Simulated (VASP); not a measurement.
# Ba (Cmmm) in VASP: notebook

Aim: see how the results for Ba move with the level of theory and the settings. Levels: PBE, PBEsol. Tasks: single point.

Everything below comes from runs of VASP 6.6.1. Logs are shortened: lines on timing, memory, paths and dates and some standing lists are left out, and cuts for length are marked.

### Step 1. The cell of the first run

Symmetry: Cmmm, No. 65, orthorhombic system. Conventional cell: a = 3.882 Å, b = 7.198 Å, c = 5.554 Å, α = 90.00°, β = 90.00°, γ = 90.00°. Within 5.1 Å of Ba (site symmetry mmm) lie 6 Ba at 3.88 to 4.09 Å.

### Step 2. Single point, PBE (strained)

Input file INCAR:

```
SYSTEM = Ba
ALGO = Fast
EDIFF = 1E-6
ENCUT = 520
GGA = PE
ISIF = 2
ISMEAR = 0
LASPH = .True.
LCHARG = .False.
LREAL = .False.
LWAVE = .False.
NBANDS = 11
NELM = 80
PREC = Accurate
SIGMA = 0.1
```

Input file KPOINTS:

```
k-points
0
Gamma
  12 12 8
  0 0 0
```

Input file POSCAR:

```
Ba
1.0
    1.9410608500     -3.5990095000      0.0000000000
    1.9410608500      3.5990095000      0.0000000000
    0.0000000000      0.0000000000      5.5543650000
Ba
1
Direct
    0.0000000000      0.0000000000      0.0000000000
```

Potentials or basis: VASP PAW PBE potentials, release 64 (Ba_sv).

The run is started by

```bash
cat potpaw_PBE.64/Ba_sv/POTCAR > POTCAR
mpirun -np 1 vasp_std > vasp.out
```

OUTCAR:

```text
SYSTEM = Ba
   EDIFF = 1E-6
   ENCUT = 520
   GGA = PE
   ISIF = 2
   ISMEAR = 0
   LASPH = .True.
   LREAL = .False.
   NELM = 80
   PREC = Accurate

 ion  position               nearest neighbor table
   1  0.000  0.000  0.000-

  LATTYP: Found a base centered orthorhombic cell.
 ALAT       =     3.8821217000
 B/A-ratio  =     1.8541456338
 C/A-ratio  =     1.4307549915

  Lattice vectors:

 A1 = (   1.9410608500,  -3.5990095000,   0.0000000000)
 A2 = (   1.9410608500,   3.5990095000,   0.0000000000)
 A3 = (   0.0000000000,   0.0000000000,   5.5543650000)

Analysis of symmetry for initial positions (statically):
=====================================================================
 Subroutine PRICEL returns:
 Original cell was already a primitive cell.

 Routine SETGRP: Setting up the symmetry group for a
 base centered orthorhombic supercell.

 Subroutine GETGRP returns: Found  8 space group operations
 (whereof  8 operations were pure point group operations)
 out of a pool of  8 trial point group operations.

The static configuration has the point symmetry D_2h.

Analysis of symmetry for dynamics (positions and initial velocities):
=====================================================================
 Subroutine PRICEL returns:
 Original cell was already a primitive cell.

 Routine SETGRP: Setting up the symmetry group for a
 base centered orthorhombic supercell.

 Subroutine GETGRP returns: Found  8 space group operations
 (whereof  8 operations were pure point group operations)
 out of a pool of  8 trial point group operations.

The dynamic configuration has the point symmetry D_2h.

 Subroutine INISYM returns: Found  8 space group operations
 (whereof  8 operations are pure point group operations),
 and found     1 'primitive' translations

----------------------------------------------------------------------------------------

                                     Primitive cell

  volume of cell :      77.6044

  direct lattice vectors                    reciprocal lattice vectors
     1.941060850 -3.599009500  0.000000000     0.257591100 -0.138927113  0.000000000
     1.941060850  3.599009500  0.000000000     0.257591100  0.138927113  0.000000000
     0.000000000  0.000000000  5.554365000     0.000000000  0.000000000  0.180038582

  length of vectors
     4.089081389  4.089081389  5.554365000     0.292666906  0.292666906  0.180038582

  position of ions in fractional coordinates (direct lattice)
     0.000000000  0.000000000  0.000000000

  ion indices of the primitive-cell ions
   primitive index   ion index
                 1           1

----------------------------------------------------------------------------------------

 KPOINTS: k-points

Automatic generation of k-mesh.
 Grid dimensions read from file:
 generate k-points for:   12   12    8

 Generating k-lattice:

  Cartesian coordinates                     Fractional coordinates (reciprocal lattice)
     0.021465925 -0.011577259  0.000000000     0.083333333 -0.000000000  0.000000000
     0.021465925  0.011577259  0.000000000    -0.000000000  0.083333333  0.000000000
     0.000000000  0.000000000  0.022504823     0.000000000  0.000000000  0.125000000

  Length of vectors
     0.024388909  0.024388909  0.022504823

  Shift w.r.t. Gamma in fractional coordinates (k-lattice)
     0.000000000  0.000000000  0.000000000

 Subroutine IBZKPT returns following result:
 ===========================================

 Found    215 irreducible k-points:

 Following reciprocal coordinates:
            Coordinates               Weight
  0.000000  0.000000  0.000000      1.000000
  0.083333 -0.000000  0.000000      4.000000
  0.166667 -0.000000  0.000000      4.000000
  0.250000 -0.000000  0.000000      4.000000
  0.333333 -0.000000  0.000000      4.000000
  0.416667 -0.000000  0.000000      4.000000
[... 16 lines left out ...]
  0.500000  0.166667  0.000000      4.000000
 -0.416667  0.166667  0.000000      4.000000
 [... further k-points ...]
   k-points           NKPTS =    215   k-points in BZ     NKDIM =    215   number of bands    NBANDS=     11
   number of dos      NEDOS =    301   number of ions     NIONS =      1
   total plane-waves  NPLWV =  37800
   dimension x,y,z NGX =    30 NGY =   30 NGZ =   42
   dimension x,y,z NGXF=    60 NGYF=   60 NGZF=   84
   ions per type =               1
   NGX,Y,Z   is equivalent  to a cutoff of  12.20, 12.20, 12.57 a.u.
   NGXF,Y,Z  is equivalent  to a cutoff of  24.39, 24.39, 25.14 a.u.
 SYSTEM =  Ba
   PREC   = accura    normal or accurate (medium, high low for compatibility)
   ISTART =      0    job   : 0-new  1-cont  2-samecut
   ICHARG =      2    charge: 1-file 2-atom 10-const
   ISPIN  =      1    spin polarized calculation?
   LNONCOLLINEAR =      F non collinear calculations
   LSORBIT =      F    spin-orbit coupling
   LASPH  =      T    aspherical Exc in radial PAW
   ENCUT  =  520.0 eV  38.22 Ry    6.18 a.u.   7.60  7.60 10.33*2*pi/ulx,y,z
   NELM   =     80;   NELMIN=  2; NELMDL= -5     # of ELM steps
   EDIFF  = 0.1E-05   stopping-criterion for ELM
   LREAL  =      F    real-space projection
   EDIFFG = 0.1E-04   stopping-criterion for IOM
   NSW    =      0    number of steps for IOM
   IBRION =     -1    ionic relax: 0-MD 1-quasi-New 2-CG
   NFREE  =      0    steps in history (QN), initial steepest desc. (CG)
   ISIF   =      2    stress and relaxation
   ISYM   =      2    0-nonsym 1-usesym 2-fastsym
   POTIM  = 0.5000    time-step for ionic-motion
   TEBEG  =    0.0;   TEEND  =   0.0 temperature during run
   PSTRESS=    0.0 pullay stress
   NELECT =      10.0000    total number of electrons
   NUPDOWN=      -1.0000    fix difference up-down
   EMIN   =  10.00;   EMAX   =-10.00  energy-range for DOS
   EFERMI =   0.00;   METHOD = LEGACY
   ISMEAR =     0;   SIGMA  =   0.10  broadening in eV -4-tet -1-fermi 0-gaus
   EFERMI_NEDOS =   21; number of points for ismear=-14 and -15
   IALGO  =     68    algorithm
   IMIX   =      4    mixing-type and parameters
     AMIX     =   0.40;   BMIX     =  1.00
     AMIX_MAG =   1.60;   BMIX_MAG =  1.00
  volume/ion in A,a.u.               =      77.60       523.70
  Fermi-wavevector in a.u.,A,eV,Ry     =   0.826887  1.562589  9.302868  0.683742
  Thomas-Fermi vector in A             =   1.938996
   LORBIT       =      0    0 simple, 1 ext, 2 COOP (PROOUT), +10 PAW based schemes
   GGA     = PE    functional components
   LHFCALC =     F    Hartree Fock is set to
   AEXX    =    0.0000 exact exchange contribution
   IVDW    =     0    specifies the selected vdW correction
   LEPSILON=     F    determine dielectric tensor
   LRPA    =     F    only Hartree local field effects (RPA)
 non-spin polarized calculation
 RMM-DIIS sequential band-by-band and
 Gauss-broadening in eV      SIGMA  =   0.10
  energy-cutoff  :      520.00
  volume of cell :       77.60
 maximum number of plane-waves:      2110
   NGX = 15   NGY = 15   NGZ = 21

 number of electron      10.0000000 magnetization

 number of electron       9.9999999 magnetization

 Free energy of the ion-electron system (eV)
  ---------------------------------------------------
  ext. energy  EPLUGINS =         0.00000000
  ---------------------------------------------------
  free energy    TOTEN  =        -1.33226143 eV

  energy without entropy =       -1.31769127  energy(sigma->0) =       -1.32497635

 E-fermi :   0.8481     XC(G=0):  -6.5953

 val. band max:        0.8459018227   @ k =  -0.4167   0.0833   0.3750
 cond. band min:       0.8514486606   @ k =   0.5000   0.3333   0.3750
 fundamental gap:      0.0055468379
 Fermi energy:         0.8480627628

 k-point     1 :       0.0000    0.0000    0.0000
  band No.  band energies     occupation
      1     -28.2349      2.00000
      2     -13.4748      2.00000
      3     -12.9810      2.00000
      4     -12.9037      2.00000
      5      -1.5066      2.00000
      6       0.8228      1.27963
      7       2.4079      0.00000
      8       3.3062      0.00000
      9       4.2278      0.00000
     10       5.0180      0.00000
     11       5.3014      0.00000

 k-point     2 :       0.0833   -0.0000    0.0000
  band No.  band energies     occupation
      1     -28.2276      2.00000
      2     -13.4648      2.00000
      3     -13.0107      2.00000
      4     -12.9612      2.00000
      5      -1.3517      2.00000
      6       0.9347      0.22028
      7       2.4715      0.00000
      8       3.1353      0.00000
      9       3.7372      0.00000
     10       5.0030      0.00000
     11       5.7618      0.00000

 k-point     3 :       0.1667   -0.0000    0.0000
  band No.  band energies     occupation
      1     -28.2074      2.00000
      2     -13.4372      2.00000
      3     -13.1804      2.00000
      4     -13.0226      2.00000
      5      -0.9360      2.00000
      6       1.2287      0.00000
      7       2.2965      0.00000
      8       3.0285      0.00000
      9       3.2923      0.00000
     10       4.8237      0.00000
     11       6.5109      0.00000

 k-point     4 :       0.2500   -0.0000    0.0000
  band No.  band energies     occupation
      1     -28.1796      2.00000
      2     -13.4257      2.00000
      3     -13.3991      2.00000
      4     -13.0782      2.00000
      5      -0.3958      2.00000
      6       1.3726      0.00000
      7       2.2963      0.00000
      8       2.4049      0.00000
      9       4.0007      0.00000
     10       4.5982      0.00000
     11       7.0722      0.00000

 k-point     5 :       0.3333   -0.0000    0.0000
  band No.  band energies     occupation
      1     -28.1515      2.00000
      2     -13.6589      2.00000
      3     -13.3604      2.00000
      4     -13.1311      2.00000
      5       0.0221      2.00000
      6       1.3592      0.00000
      7       1.9271      0.00000
      8       2.8189      0.00000
      9       4.3983      0.00000
     10       4.9645      0.00000
     11       6.5602      0.00000
[... 211 lines left out ...]
 k-point    21 :       0.3333    0.1667    0.0000
  band No.  band energies     occupation
      1     -28.1231      2.00000
      2     -13.8167      2.00000
      3     -13.3212      2.00000
      4     -13.2609      2.00000
      5       0.6750      1.98560
      6       1.7265      0.00000
      7       1.7922      0.00000
      8       2.7368      0.00000
      9       3.5552      0.00000
     10       5.2114      0.00000
     11       6.9107      0.00000

 k-point    22 :       0.4167    0.1667    0.0000
  band No.  band energies     occupation
      1     -28.1206      2.00000
      2     -13.8109      2.00000
      3     -13.3168      2.00000
      4     -13.3068      2.00000
      5       0.6357      1.99733
      6       1.7274      0.00000
      7       2.4138      0.00000
      8       2.4956      0.00000
      9       3.3744      0.00000
     10       5.6027      0.00000
     11       6.6570      0.00000

 k-point    23 :       0.5000    0.1667    0.0000
  band No.  band energies     occupation
      1     -28.1313      2.00000
      2     -13.7219      2.00000
      3     -13.3306      2.00000
      4     -13.3060      2.00000
      5       0.6428      1.99630
      6       1.8265      0.00000
      7       1.8402      0.00000
      8       2.8087      0.00000
      9       3.4198      0.00000
     10       5.5061      0.00000
     11       7.0698      0.00000

 k-point    24 :      -0.4167    0.1667    0.0000
  band No.  band energies     occupation
      1     -28.1522      2.00000
      2     -13.5822      2.00000
      3     -13.3588      2.00000
      4     -13.2453      2.00000
      5       0.4504      2.00000
      6       1.4875      0.00000
      7       2.0334      0.00000
      8       2.4375      0.00000
      9       3.7127      0.00000
     10       5.2672      0.00000
     11       6.9724      0.00000

 [... further k-points ...]

------------------------ aborting loop because EDIFF is reached ----------------------------------------

  FORCE on cell =-STRESS in cart. coord.  units (eV):
  Direction    XX          YY          ZZ          XY          YZ          ZX
  --------------------------------------------------------------------------------------
  -------------------------------------------------------------------------------------
  Total        1.4263314      0.7724107     -1.1895152      0.0000000      0.0000000      0.0000000
  in kB       29.4472311     15.9467550    -24.5580581      0.0000000      0.0000000      0.0000000
  external PRESSURE =       6.9453093 kB  Pullay stress =       0.0000000 kB

 VOLUME and BASIS-vectors are now :
 -----------------------------------------------------------------------------
  energy-cutoff  :      520.00
  volume of cell :       77.60
      direct lattice vectors                 reciprocal lattice vectors
     1.941060850 -3.599009500  0.000000000     0.257591100 -0.138927113  0.000000000
     1.941060850  3.599009500  0.000000000     0.257591100  0.138927113  0.000000000
     0.000000000  0.000000000  5.554365000     0.000000000  0.000000000  0.180038582

 POSITION                                       TOTAL-FORCE (eV/Angst)
 -----------------------------------------------------------------------------------
      0.00000      0.00000      0.00000         0.000000      0.000000      0.000000
 -----------------------------------------------------------------------------------
    total drift:                                0.000000      0.000000     -0.000000

  FREE ENERGIE OF THE ION-ELECTRON SYSTEM (eV)
  ---------------------------------------------------
  free  energy   TOTEN  =        -1.3322614299 eV

  energy  without entropy=       -1.3176912678  energy(sigma->0) =       -1.32497635
```

It took 69 s on 1 thread of Intel Xeon 6975P-C (Granite Rapids), shared host; peak memory 0.32 GiB.

Results:

```yaml
Free_energy: -1.3323 eV
Pressure: 0.7 GPa
Band_gap_on_the_k_mesh: zero (bands 5 and 6 overlap by 0.99 eV)
```

Caveat: the cell differs from its parent crystal (strained); the stress differs along the axes, from -2 to 3 GPa; spin-orbit coupling is left out, which moves the levels of the heavy elements.

(Part 1 of 2 ends here.)
